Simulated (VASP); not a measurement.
# InSb (Imm2) in VASP: single point with r2SCAN

Aim: the single point of InSb with r2SCAN.

Everything below comes from runs of VASP 6.6.1. Logs are shortened: lines on timing, memory, paths and dates and some standing lists are left out, and cuts for length are marked.

**1. The cell of the first run**

It takes space group Imm2 (No. 44, orthorhombic). The conventional cell has a = 4.589 Å, b = 4.669 Å, c = 6.490 Å, α = 90.00°, β = 90.00°, γ = 90.00°. In (site symmetry mm2) has 4 Sb at 2.82 to 2.83 Å within 3.7 Å. Within 3.7 Å of Sb (site symmetry mm2) lie 4 In at 2.82 to 2.83 Å.

**2. Single point, r2SCAN**

Input file POSCAR:

```
InSb
1.0
    0.0283490751      3.2732218521      3.2448727770
    3.2732218521      0.0283490751      3.2448727770
    3.3015709272      3.3015709272      0.0000000000
In Sb
1 1
Direct
    0.0014638032      0.0014638032     -0.0014638032
    0.2485361968      0.2485361968      0.2514638032
```

Input file INCAR.step1:

```
  PREC = Accurate
  ENCUT = 550
  ISMEAR = 0
  SIGMA = 0.01
  LREAL = F
  LASPH = T
  NELM = 120
  NBANDS = 16
  GGA = PE
  ALGO = Normal
  EDIFF = 1E-5
  LWAVE = T
  LCHARG = F
  GGA_COMPAT = F
```

Input file INCAR.step2:

```
  PREC = Accurate
  ENCUT = 550
  EDIFF = 1E-6
  ISMEAR = 0
  SIGMA = 0.01
  LREAL = F
  LASPH = T
  NELM = 120
  ALGO = Normal
  ISIF = 2
  LWAVE = F
  LCHARG = F
  METAGGA = R2SCAN
  LMIXTAU = T
  NBANDS = 16
  ISTART = 1
  GGA_COMPAT = F
```

Input file KPOINTS:

```
regular mesh
0
Gamma
  10 10 10
```

Potentials or basis: VASP PAW PBE potentials, release 64 (In_d, Sb).

Launch:

```sh
> cat potpaw_PBE.64/In_d/POTCAR potpaw_PBE.64/Sb/POTCAR > POTCAR
> cp INCAR.step1 INCAR
> mpirun -np 1 vasp_std > vasp.out
> cp INCAR.step2 INCAR
> mpirun -np 1 vasp_std > vasp.out
```

OUTCAR:

```text
PREC = Accurate
   ENCUT = 550
   EDIFF = 1E-6
   ISMEAR = 0
   LREAL = F
   LASPH = T
   NELM = 120
   ISIF = 2
   METAGGA = R2SCAN
   ISTART = 1

 ion  position               nearest neighbor table
   1  0.001  0.001  0.999-   2 2.82   2 2.82   2 2.83   2 2.83
   2  0.249  0.249  0.251-   1 2.82   1 2.82   1 2.83   1 2.83

  LATTYP: Found a body centered orthorhombic cell.
 ALAT       =     4.5889430894
 B/A-ratio  =     1.0174731504
 C/A-ratio  =     1.4142135624

  Lattice vectors:

 A1 = (   3.2732218521,   0.0283490751,  -3.2448727770)
 A2 = (  -3.2732218521,  -0.0283490751,  -3.2448727770)
 A3 = (   0.0283490751,   3.2732218521,   3.2448727770)

Analysis of symmetry for initial positions (statically):
=====================================================================
 Subroutine PRICEL returns:
 Original cell was already a primitive cell.

 Routine SETGRP: Setting up the symmetry group for a
 body centered orthorhombic supercell.

 Subroutine GETGRP returns: Found  4 space group operations
 (whereof  4 operations were pure point group operations)
 out of a pool of  8 trial point group operations.

The static configuration has the point symmetry C_2v.

Analysis of symmetry for dynamics (positions and initial velocities):
=====================================================================
 Subroutine PRICEL returns:
 Original cell was already a primitive cell.

 Routine SETGRP: Setting up the symmetry group for a
 body centered orthorhombic supercell.

 Subroutine GETGRP returns: Found  4 space group operations
 (whereof  4 operations were pure point group operations)
 out of a pool of  8 trial point group operations.

The dynamic configuration has the point symmetry C_2v.

 Subroutine INISYM returns: Found  4 space group operations
 (whereof  4 operations are pure point group operations),
 and found     1 'primitive' translations

----------------------------------------------------------------------------------------

                                     Primitive cell

  volume of cell :      69.5258

  direct lattice vectors                    reciprocal lattice vectors
     0.028349075  3.273221852  3.244872777    -0.154089246  0.154089246  0.154089246
     3.273221852  0.028349075  3.244872777     0.154089246 -0.154089246  0.154089246
     3.301570927  3.301570927  0.000000000     0.151443059  0.151443059 -0.154089246

  length of vectors
     4.609119688  4.609119688  4.669126382     0.266890403  0.266890403  0.263843696

  position of ions in fractional coordinates (direct lattice)
     0.001463803  0.001463803  0.998536197
     0.248536197  0.248536197  0.251463803

  ion indices of the primitive-cell ions
   primitive index   ion index
                 1           1
                 2           2

----------------------------------------------------------------------------------------

 KPOINTS: regular mesh

Automatic generation of k-mesh.
 Grid dimensions read from file:
 generate k-points for:   10   10   10

 Generating k-lattice:

  Cartesian coordinates                     Fractional coordinates (reciprocal lattice)
    -0.015408925  0.015408925  0.015408925     0.100000000  0.000000000  0.000000000
     0.015408925 -0.015408925  0.015408925     0.000000000  0.100000000  0.000000000
     0.015144306  0.015144306 -0.015408925     0.000000000  0.000000000  0.100000000

  Length of vectors
     0.026689040  0.026689040  0.026384370

  Shift w.r.t. Gamma in fractional coordinates (k-lattice)
     0.000000000  0.000000000  0.000000000

 Subroutine IBZKPT returns following result:
 ===========================================

 Found    171 irreducible k-points:

 Following reciprocal coordinates:
            Coordinates               Weight
  0.000000  0.000000  0.000000      1.000000
  0.100000 -0.000000  0.000000      4.000000
  0.200000 -0.000000  0.000000      4.000000
  0.300000  0.000000  0.000000      4.000000
  0.400000  0.000000  0.000000      4.000000
  0.500000 -0.000000  0.000000      2.000000
[... 16 lines left out ...]
  0.300000  0.300000  0.000000      2.000000
  0.400000  0.300000  0.000000      4.000000
 [... further k-points ...]
   k-points           NKPTS =    171   k-points in BZ     NKDIM =    171   number of bands    NBANDS=     16
   number of dos      NEDOS =    301   number of ions     NIONS =      2
   total plane-waves  NPLWV =  46656
   dimension x,y,z NGX =    36 NGY =   36 NGZ =   36
   dimension x,y,z NGXF=    72 NGYF=   72 NGZF=   72
   ions per type =               1   1
   NGX,Y,Z   is equivalent  to a cutoff of  12.98, 12.98, 12.82 a.u.
   NGXF,Y,Z  is equivalent  to a cutoff of  25.97, 25.97, 25.64 a.u.
 SYSTEM =  unknown system
   PREC   = accura    normal or accurate (medium, high low for compatibility)
   ISTART =      1    job   : 0-new  1-cont  2-samecut
   ICHARG =      0    charge: 1-file 2-atom 10-const
   ISPIN  =      1    spin polarized calculation?
   LNONCOLLINEAR =      F non collinear calculations
   LSORBIT =      F    spin-orbit coupling
   LASPH  =      T    aspherical Exc in radial PAW
   ENCUT  =  550.0 eV  40.42 Ry    6.36 a.u.   8.81  8.81  8.93*2*pi/ulx,y,z
   NELM   =    120;   NELMIN=  2; NELMDL=  0     # of ELM steps
   EDIFF  = 0.1E-05   stopping-criterion for ELM
   LREAL  =      F    real-space projection
   EDIFFG = 0.1E-04   stopping-criterion for IOM
   NSW    =      0    number of steps for IOM
   IBRION =     -1    ionic relax: 0-MD 1-quasi-New 2-CG
   NFREE  =      0    steps in history (QN), initial steepest desc. (CG)
   ISIF   =      2    stress and relaxation
   ISYM   =      2    0-nonsym 1-usesym 2-fastsym
   POTIM  = 0.5000    time-step for ionic-motion
   TEBEG  =    0.0;   TEEND  =   0.0 temperature during run
   PSTRESS=    0.0 pullay stress
   NELECT =      18.0000    total number of electrons
   NUPDOWN=      -1.0000    fix difference up-down
   EMIN   =  10.00;   EMAX   =-10.00  energy-range for DOS
   EFERMI =   0.00;   METHOD = LEGACY
   ISMEAR =     0;   SIGMA  =   0.01  broadening in eV -4-tet -1-fermi 0-gaus
   EFERMI_NEDOS =   21; number of points for ismear=-14 and -15
   IALGO  =     38    algorithm
   IMIX   =      4    mixing-type and parameters
     AMIX     =   0.40;   BMIX     =  1.00
     AMIX_MAG =   1.60;   BMIX_MAG =  1.00
  volume/ion in A,a.u.               =      34.76       234.59
  Fermi-wavevector in a.u.,A,eV,Ry     =   1.043399  1.971738 14.812406  1.088681
  Thomas-Fermi vector in A             =   2.178106
   LORBIT       =      0    0 simple, 1 ext, 2 COOP (PROOUT), +10 PAW based schemes
   METAGGA = R2SCAN    functional components
   LHFCALC =     F    Hartree Fock is set to
   AEXX    =    0.0000 exact exchange contribution
   IVDW    =     0    specifies the selected vdW correction
   LEPSILON=     F    determine dielectric tensor
   LRPA    =     F    only Hartree local field effects (RPA)
 non-spin polarized calculation
 Gauss-broadening in eV      SIGMA  =   0.01
  energy-cutoff  :      550.00
  volume of cell :       69.53
 maximum number of plane-waves:      2058
   NGX = 17   NGY = 17   NGZ = 17

 number of electron      17.9999997 magnetization

 Free energy of the ion-electron system (eV)
  ---------------------------------------------------
  ext. energy  EPLUGINS =         0.00000000
  ---------------------------------------------------
  free energy    TOTEN  =       -48.76393897 eV

  energy without entropy =      -48.76393897  energy(sigma->0) =      -48.76393897

 E-fermi :   4.7663     XC(G=0):  -9.1430

 val. band max:        4.7330201866   @ k =   0.0000   0.0000   0.0000
 cond. band min:       4.7996214914   @ k =   0.0000   0.0000   0.0000
 fundamental gap:      0.0666013048
 Fermi energy:         4.7663243571

 k-point     1 :       0.0000    0.0000    0.0000
  band No.  band energies     occupation
      1     -10.3634      2.00000
      2     -10.3622      2.00000
      3     -10.3610      2.00000
      4     -10.2678      2.00000
      5     -10.2662      2.00000
      6      -6.2898      2.00000
[... 8 lines left out ...]
     15      13.2823      0.00000
     16      13.4059      0.00000

 k-point     2 :       0.1000   -0.0000    0.0000
  band No.  band energies     occupation
      1     -10.3676      2.00000
      2     -10.3599      2.00000
      3     -10.3595      2.00000
      4     -10.2679      2.00000
      5     -10.2664      2.00000
      6      -6.1950      2.00000
[... 8 lines left out ...]
     15      12.6544      0.00000
     16      12.7866      0.00000

 k-point     3 :       0.2000   -0.0000    0.0000
  band No.  band energies     occupation
      1     -10.3799      2.00000
      2     -10.3544      2.00000
      3     -10.3541      2.00000
      4     -10.2679      2.00000
      5     -10.2665      2.00000
      6      -5.9216      2.00000
[... 8 lines left out ...]
     15      12.2487      0.00000
     16      12.3931      0.00000

 k-point     4 :       0.3000    0.0000    0.0000
  band No.  band energies     occupation
      1     -10.3950      2.00000
      2     -10.3481      2.00000
      3     -10.3481      2.00000
      4     -10.2673      2.00000
      5     -10.2661      2.00000
      6      -5.5122      2.00000
[... 8 lines left out ...]
     15      12.5199      0.00000
     16      12.6710      0.00000
[... 324 lines left out ...]
 k-point    22 :      -0.2000    0.2000    0.0000
  band No.  band energies     occupation
      1     -10.4017      2.00000
      2     -10.3456      2.00000
      3     -10.3422      2.00000
      4     -10.2690      2.00000
      5     -10.2661      2.00000
      6      -5.3662      2.00000
[... 8 lines left out ...]
     15      13.6113      0.00000
     16      14.1173      0.00000

 k-point    23 :       0.3000    0.3000    0.0000
  band No.  band energies     occupation
      1     -10.4161      2.00000
      2     -10.3351      2.00000
      3     -10.3324      2.00000
      4     -10.2798      2.00000
      5     -10.2598      2.00000
      6      -5.2370      2.00000
[... 8 lines left out ...]
     15      14.2353      0.00000
     16      14.8837      0.00000

 k-point    24 :       0.4000    0.3000    0.0000
  band No.  band energies     occupation
      1     -10.4255      2.00000
      2     -10.3304      2.00000
      3     -10.3268      2.00000
      4     -10.2814      2.00000
      5     -10.2590      2.00000
      6      -4.8798      2.00000
[... 8 lines left out ...]
     15      14.7211      0.00000
     16      15.2841      0.00000

 [... further k-points ...]

------------------------ aborting loop because EDIFF is reached ----------------------------------------

  FORCE on cell =-STRESS in cart. coord.  units (eV):
  Direction    XX          YY          ZZ          XY          YZ          ZX
  --------------------------------------------------------------------------------------
  -------------------------------------------------------------------------------------
  Total        0.2100018      0.2100018      0.3170683     -0.2205132      0.0000000      0.0000000
  in kB        4.8393561      4.8393561      7.3066364     -5.0815851      0.0000000      0.0000000
  external PRESSURE =       5.6617829 kB  Pullay stress =       0.0000000 kB

 VOLUME and BASIS-vectors are now :
 -----------------------------------------------------------------------------
  energy-cutoff  :      550.00
  volume of cell :       69.53
      direct lattice vectors                 reciprocal lattice vectors
     0.028349075  3.273221852  3.244872777    -0.154089246  0.154089246  0.154089246
     3.273221852  0.028349075  3.244872777     0.154089246 -0.154089246  0.154089246
     3.301570927  3.301570927  0.000000000     0.151443059  0.151443059 -0.154089246

 POSITION                                       TOTAL-FORCE (eV/Angst)
 -----------------------------------------------------------------------------------
      3.30157      3.30157      0.00950        -0.000000     -0.000000     -0.001294
      1.65079      1.65079      1.61294         0.000000      0.000000      0.001294
 -----------------------------------------------------------------------------------
    total drift:                                0.000000      0.000000     -0.000009

  FREE ENERGIE OF THE ION-ELECTRON SYSTEM (eV)
  ---------------------------------------------------
  free  energy   TOTEN  =       -48.7639389667 eV

  energy  without entropy=      -48.7639389666  energy(sigma->0) =      -48.76393897
```

Run time: 16 min. Hardware: 1 thread of Oxide Virtual Turin-like, shared host; peak memory 0.34 GiB.

Results:

```
Free energy            : -48.7639 eV
Pressure               : 0.6 GPa
Band gap on the k mesh : 0.07 eV
```

Stress tensor (GPa, compression positive):
```
 0.48 -0.51  0.00
-0.51  0.48  0.00
 0.00  0.00  0.73
```

Caveat: semilocal functionals underestimate gaps, and a narrow one can read as zero; the PAW data sets were made with another functional, which shifts forces and pressure a little; spin-orbit coupling is left out, which moves the levels of the heavy elements.
